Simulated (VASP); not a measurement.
# AlN in VASP: single point with PBE+D3(BJ)

Aim: the single point of AlN with PBE+D3(BJ).

All numbers are computed with VASP 6.6.1; they aren't measurements. Logs are shortened: lines on timing, memory, paths and dates and some standing lists are left out, and cuts for length are marked.

**1. The cell of the first run**

The cell holds a slab with vacuum, 4 atoms: a = 3.121 Å, b = 3.121 Å, c = 17.500 Å, α = 90.00°, β = 90.00°, γ = 120.00°.

**2. Single point, PBE+D3(BJ) (layers slid over each other)**

INCAR

```
SYSTEM = AlN
PREC = Accurate
ENCUT = 520
EDIFF = 1E-6
ISMEAR = 0
SIGMA = 0.05
LREAL = .FALSE.
LASPH = .TRUE.
NELM = 120
ALGO = Normal
ISIF = 2
LWAVE = .FALSE.
LCHARG = .FALSE.
LDIPOL = .TRUE.
IDIPOL = 3
DIPOL = 0.5 0.5 0.377
GGA = PE
IVDW = 12
NBANDS = 16
GGA_COMPAT = .FALSE.
NELMDL = -8
```

KPOINTS

```
Automatic mesh
0
G
  9 9 1
  0 0 0
```

POSCAR

```
AlN
1.0
    3.1210849957      0.0000000000      0.0000000000
   -1.5605424979      2.7029388937      0.0000000000
    0.0000000000      0.0000000000     17.5000000000
Al N
2 2
Direct
    0.3333333333      0.6666666667      0.2571428571
    0.3333333333      1.0000000000      0.4971428571
    0.6666666667      0.3333333333      0.2571428571
    0.6666666667      0.6666666667      0.4971428571
```

Potentials or basis: VASP PAW PBE potentials, release 64 (Al, N).

Command:

```sh
$ cat potpaw_PBE.64/Al/POTCAR potpaw_PBE.64/N/POTCAR > POTCAR
$ mpirun -np 1 vasp_std > vasp.out
```

OUTCAR:

```text
SYSTEM = AlN
   PREC = Accurate
   ENCUT = 520
   EDIFF = 1E-6
   ISMEAR = 0
   LREAL = .FALSE.
   LASPH = .TRUE.
   NELM = 120
   ISIF = 2
   GGA = PE
   IVDW = 12
   NELMDL = -8
 IVDW          = 12

 ion  position               nearest neighbor table
   1  0.333  0.667  0.257-   3 1.80   3 1.80   3 1.80
   2  0.333  0.000  0.497-   4 1.80   4 1.80   4 1.80
   3  0.667  0.333  0.257-   1 1.80   1 1.80   1 1.80
   4  0.667  0.667  0.497-   2 1.80   2 1.80   2 1.80

  LATTYP: Found a hexagonal cell.
 ALAT       =     3.1210849957
 C/A-ratio  =     5.6070244880

  Lattice vectors:

 A1 = (   3.1210849957,   0.0000000000,   0.0000000000)
 A2 = (  -1.5605424979,   2.7029388937,   0.0000000000)
 A3 = (   0.0000000000,   0.0000000000,  17.5000000000)

Analysis of symmetry for initial positions (statically):
=====================================================================
 Subroutine PRICEL returns:
 Original cell was already a primitive cell.

 Routine SETGRP: Setting up the symmetry group for a
 hexagonal supercell.

 Subroutine GETGRP returns: Found  2 space group operations
 (whereof  1 operations were pure point group operations)
 out of a pool of 24 trial point group operations.

The static configuration has the point symmetry C_1 .
 The point group associated with its full space group is C_2 .

Analysis of symmetry for dynamics (positions and initial velocities):
=====================================================================
 Subroutine PRICEL returns:
 Original cell was already a primitive cell.

 Routine SETGRP: Setting up the symmetry group for a
 hexagonal supercell.

 Subroutine GETGRP returns: Found  2 space group operations
 (whereof  1 operations were pure point group operations)
 out of a pool of 24 trial point group operations.

The dynamic configuration has the point symmetry C_1 .
 The point group associated with its full space group is C_2 .

 Subroutine INISYM returns: Found  2 space group operations
 (whereof  1 operations are pure point group operations),
 and found     1 'primitive' translations

----------------------------------------------------------------------------------------

                                     Primitive cell

  volume of cell :     147.6318

  direct lattice vectors                    reciprocal lattice vectors
     3.121084996  0.000000000  0.000000000     0.320401399  0.184983834  0.000000000
    -1.560542498  2.702938894  0.000000000     0.000000000  0.369967668  0.000000000
     0.000000000  0.000000000 17.500000000     0.000000000  0.000000000  0.057142857

  length of vectors
     3.121084996  3.121084996 17.500000000     0.369967668  0.369967668  0.057142857

  position of ions in fractional coordinates (direct lattice)
     0.333333333  0.666666667  0.257142857
     0.333333333  0.000000000  0.497142857
     0.666666667  0.333333333  0.257142857
     0.666666667  0.666666667  0.497142857

  ion indices of the primitive-cell ions
   primitive index   ion index
                 1           1
                 2           2
                 3           3
                 4           4

----------------------------------------------------------------------------------------

 KPOINTS: Automatic mesh

Automatic generation of k-mesh.
 Grid dimensions read from file:
 generate k-points for:    9    9    1

 Generating k-lattice:

  Cartesian coordinates                     Fractional coordinates (reciprocal lattice)
     0.035600155  0.020553759  0.000000000     0.111111111  0.000000000  0.000000000
     0.000000000  0.041107519  0.000000000     0.000000000  0.111111111  0.000000000
     0.000000000  0.000000000  0.057142857     0.000000000  0.000000000  1.000000000

  Length of vectors
     0.041107519  0.041107519  0.057142857

  Shift w.r.t. Gamma in fractional coordinates (k-lattice)
     0.000000000  0.000000000  0.000000000

 Subroutine IBZKPT returns following result:
 ===========================================

 Found     25 irreducible k-points:

 Following reciprocal coordinates:
            Coordinates               Weight
  0.000000  0.000000  0.000000      1.000000
  0.111111 -0.000000  0.000000      2.000000
  0.000000  0.111111  0.000000      4.000000
  0.222222 -0.000000  0.000000      2.000000
  0.000000  0.222222  0.000000      4.000000
  0.333333 -0.000000  0.000000      2.000000
[... 16 lines left out ...]
 -0.222222 -0.444444  0.000000      4.000000
  0.444444  0.333333  0.000000      4.000000
   k-points           NKPTS =     25   k-points in BZ     NKDIM =     25   number of bands    NBANDS=     16
   number of dos      NEDOS =    301   number of ions     NIONS =      4
   total plane-waves  NPLWV =  80640
   dimension x,y,z NGX =    24 NGY =   24 NGZ =  140
   dimension x,y,z NGXF=    48 NGYF=   48 NGZF=  280
   ions per type =               2   2
   NGX,Y,Z   is equivalent  to a cutoff of  12.78, 12.78, 13.30 a.u.
   NGXF,Y,Z  is equivalent  to a cutoff of  25.57, 25.57, 26.60 a.u.
 SYSTEM =  AlN
   PREC   = accura    normal or accurate (medium, high low for compatibility)
   ISTART =      0    job   : 0-new  1-cont  2-samecut
   ICHARG =      2    charge: 1-file 2-atom 10-const
   ISPIN  =      1    spin polarized calculation?
   LNONCOLLINEAR =      F non collinear calculations
   LSORBIT =      F    spin-orbit coupling
   LASPH  =      T    aspherical Exc in radial PAW
   ENCUT  =  520.0 eV  38.22 Ry    6.18 a.u.   5.80  5.80 32.54*2*pi/ulx,y,z
   NELM   =    120;   NELMIN=  2; NELMDL= -8     # of ELM steps
   EDIFF  = 0.1E-05   stopping-criterion for ELM
   LREAL  =      F    real-space projection
   EDIFFG = 0.1E-04   stopping-criterion for IOM
   NSW    =      0    number of steps for IOM
   IBRION =     -1    ionic relax: 0-MD 1-quasi-New 2-CG
   NFREE  =      0    steps in history (QN), initial steepest desc. (CG)
   ISIF   =      2    stress and relaxation
   ISYM   =      2    0-nonsym 1-usesym 2-fastsym
   POTIM  = 0.5000    time-step for ionic-motion
   TEBEG  =    0.0;   TEEND  =   0.0 temperature during run
   PSTRESS=    0.0 pullay stress
   NELECT =      16.0000    total number of electrons
   NUPDOWN=      -1.0000    fix difference up-down
   EMIN   =  10.00;   EMAX   =-10.00  energy-range for DOS
   EFERMI =   0.00;   METHOD = LEGACY
   ISMEAR =     0;   SIGMA  =   0.05  broadening in eV -4-tet -1-fermi 0-gaus
   EFERMI_NEDOS =   21; number of points for ismear=-14 and -15
   IALGO  =     38    algorithm
   IMIX   =      4    mixing-type and parameters
     AMIX     =   0.40;   BMIX     =  1.00
     AMIX_MAG =   1.60;   BMIX_MAG =  1.00
  volume/ion in A,a.u.               =      36.91       249.07
  Fermi-wavevector in a.u.,A,eV,Ry     =   0.780527  1.474983  8.288984  0.609223
  Thomas-Fermi vector in A             =   1.883857
   LORBIT       =      0    0 simple, 1 ext, 2 COOP (PROOUT), +10 PAW based schemes
   GGA     = PE    functional components
   LHFCALC =     F    Hartree Fock is set to
   AEXX    =    0.0000 exact exchange contribution
   IVDW    =    12    specifies the selected vdW correction
   LEPSILON=     F    determine dielectric tensor
   LRPA    =     F    only Hartree local field effects (RPA)
 non-spin polarized calculation
 Gauss-broadening in eV      SIGMA  =   0.05
  energy-cutoff  :      520.00
  volume of cell :      147.63
 maximum number of plane-waves:      4006
   NGX = 11   NGY = 11   NGZ = 65

 dipolmoment           0.000000      0.000000      0.000004 electrons x Angstroem

 number of electron      15.9999999 magnetization

 dipolmoment           0.000000      0.000000     -0.000001 electrons x Angstroem

 Free energy of the ion-electron system (eV)
  ---------------------------------------------------
  ext. energy  EPLUGINS =         0.00000000
  ---------------------------------------------------
  free energy    TOTEN  =       -27.75075076 eV

  energy without entropy =      -27.75075076  energy(sigma->0) =      -27.75075076

 E-fermi :  -1.8273     XC(G=0):  -4.3211

 val. band max:       -2.0407047629   @ k =   0.3333   0.3333   0.0000
 cond. band min:       0.4330343550   @ k =   0.0000   0.0000   0.0000
 fundamental gap:      2.4737391179
 Fermi energy:        -1.8272617061

 k-point     1 :       0.0000    0.0000    0.0000
  band No.  band energies     occupation
      1     -15.8163      2.00000
      2     -15.7794      2.00000
      3      -4.6830      2.00000
      4      -4.0681      2.00000
      5      -2.8122      2.00000
      6      -2.8105      2.00000
[... 8 lines left out ...]
     15       6.0708      0.00000
     16       8.1476      0.00000

 k-point     2 :       0.1111   -0.0000    0.0000
  band No.  band energies     occupation
      1     -15.6836      2.00000
      2     -15.6481      2.00000
      3      -4.5081      2.00000
      4      -3.9162      2.00000
      5      -3.4690      2.00000
      6      -3.4241      2.00000
[... 8 lines left out ...]
     15       6.1934      0.00000
     16       8.2560      0.00000

 k-point     3 :       0.0000    0.1111    0.0000
  band No.  band energies     occupation
      1     -15.6836      2.00000
      2     -15.6482      2.00000
      3      -4.5079      2.00000
      4      -3.9173      2.00000
      5      -3.4618      2.00000
      6      -3.4278      2.00000
[... 8 lines left out ...]
     15       6.1928      0.00000
     16       8.2541      0.00000
[... 362 lines left out ...]
 k-point    23 :      -0.2222   -0.4444    0.0000
  band No.  band energies     occupation
      1     -14.3160      2.00000
      2     -14.3061      2.00000
      3      -6.4060      2.00000
      4      -6.3676      2.00000
      5      -4.8894      2.00000
      6      -4.8488      2.00000
[... 8 lines left out ...]
     15       7.1618      0.00000
     16       7.7331      0.00000

 k-point    24 :       0.4444    0.3333    0.0000
  band No.  band energies     occupation
      1     -14.3168      2.00000
      2     -14.3051      2.00000
      3      -6.4079      2.00000
      4      -6.3679      2.00000
      5      -4.8825      2.00000
      6      -4.8538      2.00000
[... 8 lines left out ...]
     15       7.0406      0.00000
     16       7.7806      0.00000

 [... further k-points ...]

------------------------ aborting loop because EDIFF is reached ----------------------------------------

 vacuum level on the upper side and lower side of the slab       (xc-potential included)        -0.126        -0.127

 Edisp (eV)   -0.47743

 E8    (eV) :    -0.1902

  FORCE on cell =-STRESS in cart. coord.  units (eV):
  Direction    XX          YY          ZZ          XY          YZ          ZX
  --------------------------------------------------------------------------------------
  -------------------------------------------------------------------------------------
  Total      -0.12456    -0.07977    -0.41355    -0.03879     0.09107    -0.05258
  in kB      -1.35179    -0.86570    -4.48803    -0.42096     0.98830    -0.57060
  external pressure =       -2.24 kB  Pullay stress =        0.00 kB

 VOLUME and BASIS-vectors are now :
 -----------------------------------------------------------------------------
  energy-cutoff  :      520.00
  volume of cell :      147.63
      direct lattice vectors                 reciprocal lattice vectors
     3.121084996  0.000000000  0.000000000     0.320401399  0.184983834  0.000000000
    -1.560542498  2.702938894  0.000000000     0.000000000  0.369967668  0.000000000
     0.000000000  0.000000000 17.500000000     0.000000000  0.000000000  0.057142857

 POSITION                                       TOTAL-FORCE (eV/Angst)
 -----------------------------------------------------------------------------------
     -0.00000      1.80196      4.50000         0.011677     -0.002903      0.094632
      1.04036      0.00000      8.70000         0.003325      0.011564     -0.094632
      1.56054      0.90098      4.50000         0.000825     -0.018752     -0.003861
      1.04036      1.80196      8.70000        -0.015827      0.010091      0.003861
 -----------------------------------------------------------------------------------
    total drift:                                0.000059      0.000036     -0.000016

  FREE ENERGIE OF THE ION-ELECTRON SYSTEM (eV)
  ---------------------------------------------------
  free  energy   TOTEN  =       -28.2281764221 eV

  energy  without entropy=      -28.2281764220  energy(sigma->0) =      -28.22817642

 vacuum level on the upper side and lower side of the slab         3.118         3.119
```

It took 2.9 min on 1 thread of Intel Xeon (Emerald Rapids), shared host; peak memory 0.28 GiB.

What came out:

* Free energy: -28.2282 eV
* Largest force: 0.095 eV/Å
* Band gap on the k mesh: 2.47 eV (least direct gap 3.24 eV)
* Dispersion energy per atom: -0.119 eV

Forces in eV/Å, atoms in the order of the input:
```
Al   0.012 -0.003  0.095
Al   0.003  0.012 -0.095
N    0.001 -0.019 -0.004
N   -0.016  0.010  0.004
```

Levels at points of the mesh, in eV from the valence-band top:
```tsv
k point	band 6	band 7	band 8	band 9	band 10	band 11
(0.00, 0.00, 0.00)	-0.77	-0.77	-0.77	2.47	3.65	4.93
```

Caveat: the cell differs from its parent crystal (layers slid over each other).
